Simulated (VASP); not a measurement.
# MnO2 (fluorite type) (Fm-3m) in VASP: notebook, part 2 of 2

VASP 6.6.1. Earlier steps stand in the parts before.

## 3. Single point, PBE

This run uses another cell than the first one, of 8.71 Å³/atom, 1.019 times its volume.

The input, INCAR:

```
PREC = Accurate
ENCUT = 520
EDIFF = 1E-6
ISMEAR = -1
SIGMA = 0.06122561905347299
LREAL = F
LASPH = T
NELM = 80
ALGO = Normal
ISIF = 2
LWAVE = F
LCHARG = T
GGA = PE
LELF = T
LVHAR = T
NBANDS = 20
```

The input, KPOINTS:

```
Automatic mesh
0
Gamma
  14 14 14
```

The input, POSCAR:

```
MnO2
1.0
    0.0000000000      2.3551999737      2.3551999737
    2.3551999737      0.0000000000      2.3551999737
    2.3551999737      2.3551999737      0.0000000000
Mn O
1 2
Direct
    0.0000000000      0.0000000000      0.0000000000
    0.2500000000      0.2500000000      0.2500000000
    0.7500000000      0.7500000000      0.7500000000
```

Potentials or basis: VASP PAW PBE potentials, release 64 (Mn_pv, O).

Launch:

```sh
$ cat potpaw_PBE.64/Mn_pv/POTCAR potpaw_PBE.64/O/POTCAR > POTCAR
$ mpirun -np 1 vasp_std > vasp.out
```

OUTCAR:

```text
PREC = Accurate
   ENCUT = 520
   EDIFF = 1E-6
   ISMEAR = -1
   LREAL = F
   LASPH = T
   NELM = 80
   ISIF = 2
   GGA = PE

 ion  position               nearest neighbor table
   1  0.000  0.000  0.000-   2 2.04   3 2.04   3 2.04   3 2.04   3 2.04   2 2.04   2 2.04   2 2.04

   2  0.250  0.250  0.250-   1 2.04   1 2.04   1 2.04   1 2.04
   3  0.750  0.750  0.750-   1 2.04   1 2.04   1 2.04   1 2.04

  LATTYP: Found a face centered cubic cell.
 ALAT       =     4.7103999474

  Lattice vectors:

 A1 = (   0.0000000000,   2.3551999737,   2.3551999737)
 A2 = (   2.3551999737,   0.0000000000,   2.3551999737)
 A3 = (   2.3551999737,   2.3551999737,   0.0000000000)

Analysis of symmetry for initial positions (statically):
=====================================================================
 Subroutine PRICEL returns:
 Original cell was already a primitive cell.

 Routine SETGRP: Setting up the symmetry group for a
 face centered cubic supercell.

 Subroutine GETGRP returns: Found 48 space group operations
 (whereof 48 operations were pure point group operations)
 out of a pool of 48 trial point group operations.

The static configuration has the point symmetry O_h .

Analysis of symmetry for dynamics (positions and initial velocities):
=====================================================================
 Subroutine PRICEL returns:
 Original cell was already a primitive cell.

 Routine SETGRP: Setting up the symmetry group for a
 face centered cubic supercell.

 Subroutine GETGRP returns: Found 48 space group operations
 (whereof 48 operations were pure point group operations)
 out of a pool of 48 trial point group operations.

The dynamic configuration has the point symmetry O_h .

 Subroutine INISYM returns: Found 48 space group operations
[... 107 lines left out ...]
   POTIM  = 0.5000    time-step for ionic-motion
   TEBEG  =    0.0;   TEEND  =   0.0 temperature during run
   PSTRESS=    0.0 pullay stress
   NELECT =      25.0000    total number of electrons
   NUPDOWN=      -1.0000    fix difference up-down
   EMIN   =  10.00;   EMAX   =-10.00  energy-range for DOS
   EFERMI =   0.00;   METHOD = LEGACY
   ISMEAR =    -1;   SIGMA  =   0.06  broadening in eV -4-tet -1-fermi 0-gaus
   EFERMI_NEDOS =   21; number of points for ismear=-14 and -15
   IALGO  =     38    algorithm
   IMIX   =      4    mixing-type and parameters
     AMIX     =   0.40;   BMIX     =  1.00
     AMIX_MAG =   1.60;   BMIX_MAG =  1.00
  volume/ion in A,a.u.               =       8.71        58.77
  Fermi-wavevector in a.u.,A,eV,Ry     =   1.613183  3.048474 35.407262  2.602360
  Thomas-Fermi vector in A             =   2.708294
   LORBIT       =      0    0 simple, 1 ext, 2 COOP (PROOUT), +10 PAW based schemes
   GGA     = PE    functional components
   LHFCALC =     F    Hartree Fock is set to
   AEXX    =    0.0000 exact exchange contribution
   IVDW    =     0    specifies the selected vdW correction
   LEPSILON=     F    determine dielectric tensor
   LRPA    =     F    only Hartree local field effects (RPA)
 non-spin polarized calculation
  energy-cutoff  :      520.00
  volume of cell :       26.13
 maximum number of plane-waves:       725
 NGX is ok and might be reduce to    28
   NGX = 13   NGY = 13   NGZ = 13

 number of electron      24.9999989 magnetization

 Free energy of the ion-electron system (eV)
  ---------------------------------------------------
  ext. energy  EPLUGINS =         0.00000000
  ---------------------------------------------------
  free energy    TOTEN  =       -22.07129905 eV

  energy without entropy =      -22.00760071  energy(sigma->0) =      -22.03944988

 E-fermi :   6.2947     XC(G=0): -12.5447

 val. band max:        6.2896974546   @ k =   0.4286   0.3571   0.0714
 cond. band min:       6.2952157412   @ k =   0.2143   0.1429   0.0000
 fundamental gap:      0.0055182866
 Fermi energy:         6.2947287894

 k-point     1 :       0.0000    0.0000    0.0000
  band No.  band energies     occupation
      1     -42.2256      2.00000
      2     -42.2256      2.00000
      3     -42.2256      2.00000
      4     -14.2236      2.00000
      5      -9.8192      2.00000
      6      -0.0230      2.00000
[... 541 lines left out ...]
     19      21.8847      0.00000
     20      22.1506      0.00000

 [... further k-points ...]
[... 5 lines left out ...]
  --------------------------------------------------------------------------------------
  -------------------------------------------------------------------------------------
  Total       -2.1738761     -2.1738761     -2.1738761     -0.0000000      0.0000000     -0.0000000
  in kB     -133.3005710   -133.3005710   -133.3005710     -0.0000000      0.0000000     -0.0000000
  external PRESSURE =    -133.3005710 kB  Pullay stress =       0.0000000 kB

 VOLUME and BASIS-vectors are now :
 -----------------------------------------------------------------------------
  energy-cutoff  :      520.00
  volume of cell :       26.13
      direct lattice vectors                 reciprocal lattice vectors
     0.000000000  2.355199974  2.355199974    -0.212296198  0.212296198  0.212296198
     2.355199974  0.000000000  2.355199974     0.212296198 -0.212296198  0.212296198
     2.355199974  2.355199974  0.000000000     0.212296198  0.212296198 -0.212296198

 POSITION                                       TOTAL-FORCE (eV/Angst)
 -----------------------------------------------------------------------------------
      0.00000      0.00000      0.00000        -0.000000      0.000000     -0.000000
      1.17760      1.17760      1.17760        -0.000000     -0.000000      0.000000
      3.53280      3.53280      3.53280         0.000000      0.000000      0.000000
 -----------------------------------------------------------------------------------
    total drift:                               -0.000000     -0.000000      0.000000

  FREE ENERGIE OF THE ION-ELECTRON SYSTEM (eV)
  ---------------------------------------------------
  free  energy   TOTEN  =       -22.0712990511 eV

  energy  without entropy=      -22.0076007117  energy(sigma->0) =      -22.03944988
```

Wall time 57 s (1 thread of Intel Xeon Platinum 8559C (Emerald Rapids), shared host); peak memory 0.19 GiB.

What came out:

```yaml
Free_energy: -22.0713 eV
Pressure: -13.3 GPa
```

Levels at points of the mesh, in eV from the Fermi level:
```tsv
k point	band 11	band 12	band 13	band 14	band 15	band 16
(0.00, 0.00, 0.00)	-1.23	-0.72	-0.72	2.79	2.79	2.79
(0.50, 0.00, 0.00)	-3.15	-0.51	-0.51	0.55	2.59	2.59
(0.50, 0.50, 0.00)	-0.30	-0.19	-0.14	0.56	2.24	2.24
```

Caveat: an odd number of electrons without spin polarisation forces a metal; a magnetic or distorted state may lie lower; the run has no spin polarisation; semilocal functionals often make such compounds metallic where correlation or magnetic order opens a gap, which also shifts bond lengths. With open d or f shells a metallic result of PBE can be an artefact of self-interaction; +U or a hybrid may open a gap.

## 4. Single point, r2SCAN

This run uses another cell than the first one, of 7.56 Å³/atom, 0.885 times its volume.

The input, POSCAR:

```
MnO2
1.0
    0.0000000000      2.2465794148      2.2465794148
    2.2465794148      0.0000000000      2.2465794148
    2.2465794148      2.2465794148      0.0000000000
Mn O
1 2
Direct
    0.0000000000      0.0000000000      0.0000000000
    0.2500000000      0.2500000000      0.2500000000
    0.7500000000      0.7500000000      0.7500000000
```

The input, INCAR.step1:

```
PREC     = Accurate       # precision mode
ENCUT    = 520            # plane-wave cutoff, eV
ISMEAR   = -1             # smearing method
SIGMA    = 0.1            # smearing width, eV
LREAL    = False          # projectors in reciprocal space
LASPH    = True           # aspherical terms in the spheres
NELM     = 100            # most SCF steps
NBANDS   = 20             # bands
GGA      = PE             # functional
ALGO     = Normal         # electronic algorithm
EDIFF    = 1E-4           # SCF threshold, eV
LWAVE    = True           # write WAVECAR
LCHARG   = False          # write CHGCAR
```

The input, INCAR.step2:

```
PREC     = Accurate       # precision mode
ENCUT    = 520            # plane-wave cutoff, eV
EDIFF    = 1E-6           # SCF threshold, eV
ISMEAR   = -1             # smearing method
SIGMA    = 0.1            # smearing width, eV
LREAL    = False          # projectors in reciprocal space
LASPH    = True           # aspherical terms in the spheres
NELM     = 100            # most SCF steps
ALGO     = Normal         # electronic algorithm
ISIF     = 2              # what is computed and relaxed
LWAVE    = False          # write WAVECAR
LCHARG   = False          # write CHGCAR
METAGGA  = R2SCAN         # meta-GGA
LMIXTAU  = True         
NBANDS   = 20             # bands
ISTART   = 1
```

The input, KPOINTS:

```
regular mesh
0
Gamma
  13 13 13
```

Launch:

```sh
$ cat potpaw_PBE.64/Mn_pv/POTCAR potpaw_PBE.64/O/POTCAR > POTCAR
$ cp INCAR.step1 INCAR
$ mpirun -np 1 vasp_std > vasp.out
$ cp INCAR.step2 INCAR
$ mpirun -np 1 vasp_std > vasp.out
```

Run time: 60 s. Hardware: 1 thread of Intel Xeon Platinum 8559C (Emerald Rapids), shared host; peak memory 0.16 GiB.

The run converged. Its results:

- Free energy: -30.0730 eV
- Pressure: 21.6 GPa

Levels at points of the mesh, in eV from the Fermi level:
| k point | band 9 | band 10 | band 11 | band 12 | band 13 | band 14 | band 15 | band 16 | band 17 | band 18 |
| --- | --- | --- | --- | --- | --- | --- | --- | --- | --- | --- |
| (0.00, 0.00, 0.00) | -1.36 | -1.36 | -1.36 | -0.99 | -0.99 | 3.82 | 3.82 | 3.82 | 9.66 | 14.99 |

Caveat: the PAW data sets were made with another functional, which shifts forces and pressure a little; an odd number of electrons without spin polarisation forces a metal; a magnetic or distorted state may lie lower; the run has no spin polarisation; semilocal functionals often make such compounds metallic where correlation or magnetic order opens a gap, which also shifts bond lengths. Spin polarisation is off, so any magnetic state and its effect on volume and gap are missing.

## 5. Single point, r2SCAN

This run uses another cell than the first one, of 7.56 Å³/atom, 0.885 times its volume.

POSCAR is that of step 4.

The input, INCAR.step1:

```
SYSTEM = MnO2
  PREC = Accurate
  ENCUT = 520
  ISMEAR = -1
  SIGMA = 0.1
  LREAL = .FALSE.
  LASPH = .TRUE.
  NELM = 60
  NBANDS = 20
  GGA = PE
  ALGO = Normal
  EDIFF = 1E-4
  LWAVE = .TRUE.
  LCHARG = .FALSE.
```

The input, INCAR.step2:

```
SYSTEM = MnO2
  PREC = Accurate
  ENCUT = 520
  EDIFF = 1E-6
  ISMEAR = -1
  SIGMA = 0.1
  LREAL = .FALSE.
  LASPH = .TRUE.
  NELM = 60
  ALGO = Normal
  ISIF = 2
  LWAVE = .FALSE.
  LCHARG = .FALSE.
  METAGGA = R2SCAN
  LMIXTAU = .TRUE.
  NBANDS = 20
  ISTART = 1
```

The input, KPOINTS:

```
Automatic mesh
0
G
  13 13 13
  0 0 0
```

Launch:

```sh
$ cat potpaw_PBE.64/Mn_pv/POTCAR potpaw_PBE.64/O/POTCAR > POTCAR
$ cp INCAR.step1 INCAR
$ mpirun -np 1 vasp_std > vasp.out
$ cp INCAR.step2 INCAR
$ mpirun -np 1 vasp_std > vasp.out
```

Run time: 63 s. Hardware: 1 thread of Intel Xeon Platinum 8559C (Emerald Rapids), shared host; peak memory 0.17 GiB.

Results (log left out):

```yaml
Free_energy: -30.0730 eV
Pressure: 21.6 GPa
```

Levels at points of the mesh, in eV from the Fermi level:
```tsv
k point	band 9	band 10	band 11	band 12	band 13	band 14	band 15	band 16	band 17	band 18
(0.00, 0.00, 0.00)	-1.36	-1.36	-1.36	-0.99	-0.99	3.82	3.82	3.82	9.66	14.99
```

Caveat: the PAW data sets were made with another functional, which shifts forces and pressure a little; an odd number of electrons without spin polarisation forces a metal; a magnetic or distorted state may lie lower; the run has no spin polarisation; semilocal functionals often make such compounds metallic where correlation or magnetic order opens a gap, which also shifts bond lengths.

## 6. Overview

| level | cell | k mesh | smearing | gap on the mesh (eV) | pressure (GPa) |
| --- | --- | --- | --- | --- | --- |
| PBE | a = 3.310 Å, angles 60.0°, 3 atoms | 14 × 14 × 14 | fermi-dirac 0.0612256 eV | none | -9.1 |
| PBE | a = 3.331 Å, angles 60.0°, 3 atoms | 14 × 14 × 14 | fermi-dirac 0.0612256 eV | none | -13.3 |
| r2SCAN | a = 3.177 Å, angles 60.0°, 3 atoms | 13 × 13 × 13 | fermi-dirac 0.1 eV | none | 21.6 |

Alike in all rows: task single point; potentials or basis VASP PAW PBE potentials, release 64 (Mn_pv, O); no spin polarisation; cutoff (eV) 520.

Caveats: an odd number of electrons without spin polarisation forces a metal; a magnetic or distorted state may lie lower; the run has no spin polarisation; semilocal functionals often make such compounds metallic where correlation or magnetic order opens a gap, which also shifts bond lengths; the PAW data sets were made with another functional, which shifts forces and pressure a little (some runs).

Absolute energies hang on the potentials; compare differences alone.
